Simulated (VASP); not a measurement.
Wanted: the native input for a VASP 6.6.1 run.

| Quantity | Value |
| --- | --- |
| Task | single point |
| Functional | PBE |
| Dispersion | D3(BJ) |
| Potentials or basis | VASP PAW PBE potentials, release 64 (P, In_d, N) |
| Cutoff | 520 eV |
| k mesh | 9 × 9 × 1 |
| Occupations | gaussian, width 0.05 eV |
| Spin | no spin polarisation |
| Dipole correction | yes |
| Further INCAR settings | ALGO = Normal; EDIFF = 1e-06; NBANDS = 32; NELMDL = -8 |

The structure of InPN lies in POSCAR:

```
InPN
1.0
    4.1676117152      0.0000000000      0.0000000000
   -2.0838058576      3.6092576185      0.0000000000
    0.0000000000      0.0000000000     22.7556022566
P In N
2 2 2
Direct
    0.0000000000      0.0000000000      0.1757808892
    0.3333333333      0.6666666667      0.3347508268
    0.3333333333      0.6666666667      0.2131655372
    0.6666666667      0.3333333333      0.3627942765
    0.8888888889      1.2222222222      0.4902354212
    0.8888888889      1.2222222222      0.5385751657
```

One way to write it, as run:

INCAR

```
  ALGO = Normal
  DIPOL = 0.5 0.5 0.353
  EDIFF = 1E-6
  ENCUT = 520
  GGA = PE
  GGA_COMPAT = False
  IDIPOL = 3
  ISIF = 2
  ISMEAR = 0
  IVDW = 12
  LASPH = True
  LCHARG = False
  LDIPOL = True
  LREAL = False
  LWAVE = False
  NBANDS = 32
  NELM = 120
  NELMDL = -8
  PREC = Accurate
  SIGMA = 0.05
```

KPOINTS

```
k-points
0
Gamma
  9 9 1
```

Potentials or basis: VASP PAW PBE potentials, release 64 (P, In_d, N).

Launch:

```bash
$ cat potpaw_PBE.64/P/POTCAR potpaw_PBE.64/In_d/POTCAR potpaw_PBE.64/N/POTCAR > POTCAR
$ mpirun -np 1 vasp_std > vasp.out
```

It gave:

```
Largest force              : 2.577 eV/Å
Band gap on the k mesh     : zero (bands 23 and 24 overlap by 0.07 eV)
Dispersion energy per atom : -0.161 eV
```

Caveat: the standard files for N, O and F lose accuracy on very short bonds; spin-orbit coupling is left out, which moves the levels of the heavy elements.

Run time: 30 min on 1 thread of Oxide Virtual Turin-like Processor, with other jobs on the host, peak memory 0.69 GiB.
